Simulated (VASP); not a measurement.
# WSe2 (P6_3/mmc) in VASP: settings compared

Aim: see how the results for WSe2 move with the level of theory and the settings. Levels: r2SCAN, PBE+D4. Tasks: single point, relaxation of cell and atoms.

Everything below comes from runs of VASP 6.6.1. Logs are shortened: lines on timing, memory, paths and dates and some standing lists are left out, and cuts for length are marked.

## (1) The cell of the first run

Symmetry: P6_3/mmc, No. 194, hexagonal system. Conventional cell: a = 3.300 Å, b = 3.300 Å, c = 13.149 Å, α = 90.00°, β = 90.00°, γ = 120.00°. W (site symmetry -6m2) has 6 Se at 2.53 Å and 6 W at 3.30 Å within 3.3 Å. Se (site symmetry 3m) has 3 W at 2.53 Å and 7 Se at 3.30 to 3.33 Å within 3.4 Å.

## (2) Single point, r2SCAN

Contents of POSCAR:

```
WSe2
1.0
    3.2996674501      0.0000000000      0.0000000000
   -1.6498337251      2.8575958358      0.0000000000
    0.0000000000      0.0000000000     13.1487008971
W Se
2 4
Direct
    0.3333333333      0.6666666667      0.2500000000
    0.6666666667      0.3333333333      0.7500000000
    0.6666666667      0.3333333333      0.3766602602
    0.6666666667      0.3333333333      0.1233397398
    0.3333333333      0.6666666667      0.8766602602
    0.3333333333      0.6666666667      0.6233397398
```

Contents of INCAR.step1:

```
PREC = Accurate
ENCUT = 520
ISMEAR = 0
SIGMA = 0.01
LREAL = False
LASPH = True
NELM = 100
NBANDS = 35
GGA = PE
ALGO = Normal
EDIFF = 1E-4
LWAVE = True
LCHARG = False
```

Contents of INCAR.step2:

```
PREC = Accurate
ENCUT = 520
EDIFF = 1E-6
ISMEAR = 0
SIGMA = 0.01
LREAL = False
LASPH = True
NELM = 100
ALGO = Normal
ISIF = 2
LWAVE = False
LCHARG = True
METAGGA = R2SCAN
LMIXTAU = True
LELF = True
LVHAR = True
NBANDS = 35
ISTART = 1
```

Contents of KPOINTS:

```
regular mesh
0
Gamma
  12 12 2
```

Potentials or basis: VASP PAW PBE potentials, release 64 (W_sv, Se).

Command:

```bash
> cat potpaw_PBE.64/W_sv/POTCAR potpaw_PBE.64/Se/POTCAR > POTCAR
> cp INCAR.step1 INCAR
> mpirun -np 1 vasp_std > vasp.out
> cp INCAR.step2 INCAR
> mpirun -np 1 vasp_std > vasp.out
```

OUTCAR:

```text
PREC = Accurate
   ENCUT = 520
   EDIFF = 1E-6
   ISMEAR = 0
   LREAL = False
   LASPH = True
   NELM = 100
   ISIF = 2
   METAGGA = R2SCAN
   ISTART = 1

 ion  position               nearest neighbor table
   1  0.333  0.667  0.250-   3 2.53   4 2.53   3 2.53   4 2.53   3 2.53   4 2.53
   2  0.667  0.333  0.750-   5 2.53   6 2.53   5 2.53   6 2.53   5 2.53   6 2.53
   3  0.667  0.333  0.377-   1 2.53   1 2.53   1 2.53
   4  0.667  0.333  0.123-   1 2.53   1 2.53   1 2.53
   5  0.333  0.667  0.877-   2 2.53   2 2.53   2 2.53
   6  0.333  0.667  0.623-   2 2.53   2 2.53   2 2.53

  LATTYP: Found a hexagonal cell.
 ALAT       =     3.2996674501
 C/A-ratio  =     3.9848563820

  Lattice vectors:

 A1 = (   3.2996674501,   0.0000000000,   0.0000000000)
 A2 = (  -1.6498337251,   2.8575958358,   0.0000000000)
 A3 = (   0.0000000000,   0.0000000000,  13.1487008971)

Analysis of symmetry for initial positions (statically):
=====================================================================
 Subroutine PRICEL returns:
 Original cell was already a primitive cell.

 Routine SETGRP: Setting up the symmetry group for a
 hexagonal supercell.

 Subroutine GETGRP returns: Found 24 space group operations
 (whereof 12 operations were pure point group operations)
 out of a pool of 24 trial point group operations.

The static configuration has the point symmetry D_3d.
 The point group associated with its full space group is D_6h.

Analysis of symmetry for dynamics (positions and initial velocities):
=====================================================================
 Subroutine PRICEL returns:
 Original cell was already a primitive cell.

 Routine SETGRP: Setting up the symmetry group for a
 hexagonal supercell.

 Subroutine GETGRP returns: Found 24 space group operations
 (whereof 12 operations were pure point group operations)
 out of a pool of 24 trial point group operations.

The dynamic configuration has the point symmetry D_3d.
 The point group associated with its full space group is D_6h.

 Subroutine INISYM returns: Found 24 space group operations
 (whereof 12 operations are pure point group operations),
 and found     1 'primitive' translations

----------------------------------------------------------------------------------------

                                     Primitive cell

  volume of cell :     123.9806

  direct lattice vectors                    reciprocal lattice vectors
     3.299667450  0.000000000  0.000000000     0.303060843  0.174972259  0.000000000
    -1.649833725  2.857595836  0.000000000     0.000000000  0.349944519  0.000000000
     0.000000000  0.000000000 13.148700897     0.000000000  0.000000000  0.076053141

  length of vectors
     3.299667450  3.299667450 13.148700897     0.349944519  0.349944519  0.076053141

  position of ions in fractional coordinates (direct lattice)
     0.333333333  0.666666667  0.250000000
     0.666666667  0.333333333  0.750000000
     0.666666667  0.333333333  0.376660260
     0.666666667  0.333333333  0.123339740
     0.333333333  0.666666667  0.876660260
     0.333333333  0.666666667  0.623339740

  ion indices of the primitive-cell ions
   primitive index   ion index
                 1           1
                 2           2
                 3           3
                 4           4
                 5           5
                 6           6

----------------------------------------------------------------------------------------

 KPOINTS: regular mesh

Automatic generation of k-mesh.
 Grid dimensions read from file:
 generate k-points for:   12   12    2

 Generating k-lattice:

  Cartesian coordinates                     Fractional coordinates (reciprocal lattice)
     0.025255070  0.014581022  0.000000000     0.083333333 -0.000000000  0.000000000
     0.000000000  0.029162043  0.000000000     0.000000000  0.083333333  0.000000000
     0.000000000  0.000000000  0.038026570     0.000000000  0.000000000  0.500000000

  Length of vectors
     0.029162043  0.029162043  0.038026570

  Shift w.r.t. Gamma in fractional coordinates (k-lattice)
     0.000000000  0.000000000  0.000000000

 Subroutine IBZKPT returns following result:
 ===========================================

 Found     38 irreducible k-points:

 Following reciprocal coordinates:
            Coordinates               Weight
  0.000000  0.000000  0.000000      1.000000
  0.083333  0.000000  0.000000      6.000000
  0.166667  0.000000  0.000000      6.000000
  0.250000  0.000000  0.000000      6.000000
  0.333333  0.000000  0.000000      6.000000
  0.416667  0.000000  0.000000      6.000000
[... 16 lines left out ...]
  0.250000  0.000000  0.500000      6.000000
  0.333333  0.000000  0.500000      6.000000
 [... further k-points ...]
   k-points           NKPTS =     38   k-points in BZ     NKDIM =     38   number of bands    NBANDS=     35
   number of dos      NEDOS =    301   number of ions     NIONS =      6
   total plane-waves  NPLWV =  76832
   dimension x,y,z NGX =    28 NGY =   28 NGZ =   98
   dimension x,y,z NGXF=    56 NGYF=   56 NGZF=  196
   ions per type =               2   4
   NGX,Y,Z   is equivalent  to a cutoff of  14.11, 14.11, 12.39 a.u.
   NGXF,Y,Z  is equivalent  to a cutoff of  28.21, 28.21, 24.78 a.u.
 SYSTEM =  unknown system
   PREC   = accura    normal or accurate (medium, high low for compatibility)
   ISTART =      1    job   : 0-new  1-cont  2-samecut
   ICHARG =      0    charge: 1-file 2-atom 10-const
   ISPIN  =      1    spin polarized calculation?
   LNONCOLLINEAR =      F non collinear calculations
   LSORBIT =      F    spin-orbit coupling
   LASPH  =      T    aspherical Exc in radial PAW
   ENCUT  =  520.0 eV  38.22 Ry    6.18 a.u.   6.14  6.14 24.45*2*pi/ulx,y,z
   NELM   =    100;   NELMIN=  2; NELMDL=  0     # of ELM steps
   EDIFF  = 0.1E-05   stopping-criterion for ELM
   LREAL  =      F    real-space projection
   EDIFFG = 0.1E-04   stopping-criterion for IOM
   NSW    =      0    number of steps for IOM
   IBRION =     -1    ionic relax: 0-MD 1-quasi-New 2-CG
   NFREE  =      0    steps in history (QN), initial steepest desc. (CG)
   ISIF   =      2    stress and relaxation
   ISYM   =      2    0-nonsym 1-usesym 2-fastsym
   POTIM  = 0.5000    time-step for ionic-motion
   TEBEG  =    0.0;   TEEND  =   0.0 temperature during run
   PSTRESS=    0.0 pullay stress
   NELECT =      52.0000    total number of electrons
   NUPDOWN=      -1.0000    fix difference up-down
   EMIN   =  10.00;   EMAX   =-10.00  energy-range for DOS
   EFERMI =   0.00;   METHOD = LEGACY
   ISMEAR =     0;   SIGMA  =   0.01  broadening in eV -4-tet -1-fermi 0-gaus
   EFERMI_NEDOS =   21; number of points for ismear=-14 and -15
   IALGO  =     38    algorithm
   IMIX   =      4    mixing-type and parameters
     AMIX     =   0.40;   BMIX     =  1.00
     AMIX_MAG =   1.60;   BMIX_MAG =  1.00
  volume/ion in A,a.u.               =      20.66       139.44
  Fermi-wavevector in a.u.,A,eV,Ry     =   1.225438  2.315742 20.431845  1.501698
  Thomas-Fermi vector in A             =   2.360476
   LORBIT       =      0    0 simple, 1 ext, 2 COOP (PROOUT), +10 PAW based schemes
   METAGGA = R2SCAN    functional components
   LHFCALC =     F    Hartree Fock is set to
   AEXX    =    0.0000 exact exchange contribution
   IVDW    =     0    specifies the selected vdW correction
   LEPSILON=     F    determine dielectric tensor
   LRPA    =     F    only Hartree local field effects (RPA)
 non-spin polarized calculation
 Gauss-broadening in eV      SIGMA  =   0.01
  energy-cutoff  :      520.00
  volume of cell :      123.98
 maximum number of plane-waves:      3378
 NGX is ok and might be reduce to    28

 number of electron      51.9999996 magnetization

 Free energy of the ion-electron system (eV)
  ---------------------------------------------------
  ext. energy  EPLUGINS =         0.00000000
  ---------------------------------------------------
  free energy    TOTEN  =      -163.56432137 eV

  energy without entropy =     -163.56432137  energy(sigma->0) =     -163.56432137

 E-fermi :   6.1302     XC(G=0): -11.2681

 val. band max:        5.8651385204   @ k =   0.0000   0.0000   0.0000
 cond. band min:       7.0256058358   @ k =   0.1667   0.1667   0.0000
 fundamental gap:      1.1604673154
 Fermi energy:         6.1302060759

 k-point     1 :       0.0000    0.0000    0.0000
  band No.  band energies     occupation
      1     -70.4434      2.00000
      2     -70.4434      2.00000
      3     -34.0334      2.00000
      4     -34.0333      2.00000
      5     -33.9163      2.00000
      6     -33.9163      2.00000
[... 27 lines left out ...]
     34       8.9072      0.00000
     35      10.8484      0.00000

 k-point     2 :       0.0833    0.0000    0.0000
  band No.  band energies     occupation
      1     -70.4426      2.00000
      2     -70.4426      2.00000
      3     -34.0302      2.00000
      4     -34.0301      2.00000
      5     -33.9328      2.00000
      6     -33.9328      2.00000
[... 27 lines left out ...]
     34       8.8788      0.00000
     35      11.4366      0.00000

 k-point     3 :       0.1667    0.0000    0.0000
  band No.  band energies     occupation
      1     -70.4405      2.00000
      2     -70.4405      2.00000
      3     -34.0214      2.00000
      4     -34.0213      2.00000
      5     -33.9777      2.00000
      6     -33.9777      2.00000
[... 27 lines left out ...]
     34       9.3447      0.00000
     35      12.3711      0.00000
[... 723 lines left out ...]
 k-point    23 :       0.2500    0.0000    0.5000
  band No.  band energies     occupation
      1     -70.4377      2.00000
      2     -70.4377      2.00000
      3     -34.0385      2.00000
      4     -34.0385      2.00000
      5     -34.0093      2.00000
      6     -34.0093      2.00000
[... 27 lines left out ...]
     34       9.6943      0.00000
     35      12.7483      0.00000

 k-point    24 :       0.3333    0.0000    0.5000
  band No.  band energies     occupation
      1     -70.4348      2.00000
      2     -70.4348      2.00000
      3     -34.0986      2.00000
      4     -34.0986      2.00000
      5     -33.9973      2.00000
      6     -33.9973      2.00000
[... 27 lines left out ...]
     34       9.9850      0.00000
     35      11.9380      0.00000

 [... further k-points ...]
[... 5 lines left out ...]
  --------------------------------------------------------------------------------------
  -------------------------------------------------------------------------------------
  Total        1.3048531      1.3048531      1.2306601     -0.0000000      0.0000000      0.0000000
  in kB       16.8623609     16.8623609     15.9035788     -0.0000000      0.0000000      0.0000000
  external PRESSURE =      16.5427669 kB  Pullay stress =       0.0000000 kB

 VOLUME and BASIS-vectors are now :
 -----------------------------------------------------------------------------
  energy-cutoff  :      520.00
  volume of cell :      123.98
      direct lattice vectors                 reciprocal lattice vectors
     3.299667450  0.000000000  0.000000000     0.303060843  0.174972259  0.000000000
    -1.649833725  2.857595836  0.000000000     0.000000000  0.349944519  0.000000000
     0.000000000  0.000000000 13.148700897     0.000000000  0.000000000  0.076053141

 POSITION                                       TOTAL-FORCE (eV/Angst)
 -----------------------------------------------------------------------------------
     -0.00000      1.90506      3.28718         0.000000     -0.000000      0.000000
      1.64983      0.95253      9.86153         0.000000      0.000000      0.000000
      1.64983      0.95253      4.95259        -0.000000     -0.000000      0.007925
      1.64983      0.95253      1.62176         0.000000     -0.000000     -0.007925
     -0.00000      1.90506     11.52694        -0.000000      0.000000      0.007925
     -0.00000      1.90506      8.19611         0.000000      0.000000     -0.007925
 -----------------------------------------------------------------------------------
    total drift:                               -0.000000      0.000000     -0.000000

  FREE ENERGIE OF THE ION-ELECTRON SYSTEM (eV)
  ---------------------------------------------------
  free  energy   TOTEN  =      -163.5643213726 eV

  energy  without entropy=     -163.5643213726  energy(sigma->0) =     -163.56432137
```

Wall time 16 min (1 thread of AMD EPYC 7R13, shared host); peak memory 0.38 GiB.

What came out:

| Quantity | Value |
| --- | --- |
| Free energy | -163.5643 eV |
| Pressure | 1.7 GPa |
| Largest force | 0.008 eV/Å |
| Band gap on the k mesh | 1.16 eV (least direct gap 1.61 eV) |

Forces on the atoms (eV/Å):
```
W    0.000  0.000  0.000
W    0.000  0.000  0.000
Se   0.000  0.000  0.008
Se   0.000  0.000 -0.008
Se   0.000  0.000  0.008
Se   0.000  0.000 -0.008
```

Stress tensor (GPa, compression positive):
```
1.69 0.00 0.00
0.00 1.69 0.00
0.00 0.00 1.59
```

Caveat: the PAW data sets were made with another functional, which shifts forces and pressure a little; spin-orbit coupling is left out, which moves the levels of the heavy elements.

## (3) Relaxation of cell and atoms, PBE+D4

This run uses another cell than the first one, of 19.85 Å³/atom.

Contents of INCAR:

```
PREC     = Accurate       # precision mode
ENCUT    = 600            # plane-wave cutoff, eV
EDIFF    = 1E-6           # SCF threshold, eV
ISMEAR   = -1             # smearing method
SIGMA    = 0.02           # smearing width, eV
LREAL    = False          # projectors in reciprocal space
LASPH    = True           # aspherical terms in the spheres
NELM     = 80             # most SCF steps
ALGO     = Normal         # electronic algorithm
ISIF     = 3              # what is computed and relaxed
LWAVE    = False          # write WAVECAR
LCHARG   = False          # write CHGCAR
GGA      = PE             # functional
IVDW     = 13             # dispersion correction
IBRION   = 2              # ionic algorithm
NSW      = 80             # ionic steps
EDIFFG   = -0.005         # ionic threshold
```

KPOINTS is that of step 2.

Contents of POSCAR:

```
WSe2
1.0
    3.2787362217      0.0000000000      0.0000000000
   -1.6393681109      2.8394688603      0.0000000000
    0.0000000000      0.0000000000     12.7914883227
W Se
2 4
Direct
    0.3333333333      0.6666666667      0.2500000000
    0.6666666667      0.3333333333      0.7500000000
    0.6666666667      0.3333333333      0.3816771374
    0.6666666667      0.3333333333      0.1183228626
    0.3333333333      0.6666666667      0.8816771374
    0.3333333333      0.6666666667      0.6183228626
```

Potentials or basis: VASP PAW PBE potentials, release 64 (W_sv, Se).

Command:

```bash
> cat potpaw_PBE.64/W_sv/POTCAR potpaw_PBE.64/Se/POTCAR > POTCAR
> mpirun -np 1 vasp_std > vasp.out
```

Run time: 29 min. Hardware: 1 thread of AMD EPYC 7R13, shared host; peak memory 0.4 GiB.

It converged, with:

| Quantity | Value |
| --- | --- |
| Free energy | -46.0663 eV |
| Relaxed volume | 19.97 Å³/atom |
| Relaxed cell | a = 3.281 Å, b = 3.281 Å, c = 12.854 Å, α = 90.00°, β = 90.00°, γ = 120.00° |
| Space group after relaxing (to 0.1 Å) | P6_3/mmc (No. 194) |
| Energy gained by relaxing | 0.1 meV/atom |
| Ionic steps | 14 |
| Pressure after relaxing | 0.0 GPa |
| Band gap on the k mesh | 0.91 eV (least direct gap 1.57 eV) |
| Dispersion energy per atom | -0.495 eV |

Step by step:
```csv
step,energy change (eV),largest force (eV/Å),pressure (GPa),volume (Å³)
1,0.0000,0.0508,0.50,119.09
2,0.0023,0.1583,-1.02,120.15
3,-0.0007,0.0192,0.00,119.43
4,-0.0007,0.0170,-0.01,119.42
5,-0.0005,0.0171,0.23,119.26
6,-0.0007,0.0145,0.02,119.41
7,-0.0007,0.0132,0.03,119.45
8,-0.0008,0.0093,0.03,119.56
9,-0.0008,0.0032,0.06,119.78
10,-0.0008,0.0059,0.04,119.71
11,-0.0008,0.0030,-0.02,119.84
12,-0.0008,0.0032,-0.02,119.83
13,-0.0008,0.0074,0.04,119.80
14,-0.0008,0.0015,0.02,119.82
```

Final structure:
```
W Se
1.0
     3.28083    0.00000    0.00000
    -1.64042    2.84129    0.00000
     0.00000    0.00000   12.85373
W Se
2 4
Direct
  0.33333 0.66667 0.25000
  0.66667 0.33333 0.75000
  0.66667 0.33333 0.38126
  0.66667 0.33333 0.11874
  0.33333 0.66667 0.88126
  0.33333 0.66667 0.61874
```

Levels at points of the mesh, in eV from the valence-band top:
```csv
k point,band 24,band 25,band 26,band 27,band 28,band 29
"(0.00, 0.00, 0.00)",-1.18,-0.99,0.00,2.65,2.65,2.70
"(0.50, 0.00, 0.00)",-1.34,-1.28,-1.04,2.17,2.22,2.29
"(0.00, 0.00, 0.50)",-1.46,-0.21,-0.21,2.65,2.65,2.65
"(0.50, 0.00, 0.50)",-1.35,-1.19,-1.19,2.19,2.19,2.53
```

Caveat: spin-orbit coupling is left out, which moves the levels of the heavy elements.
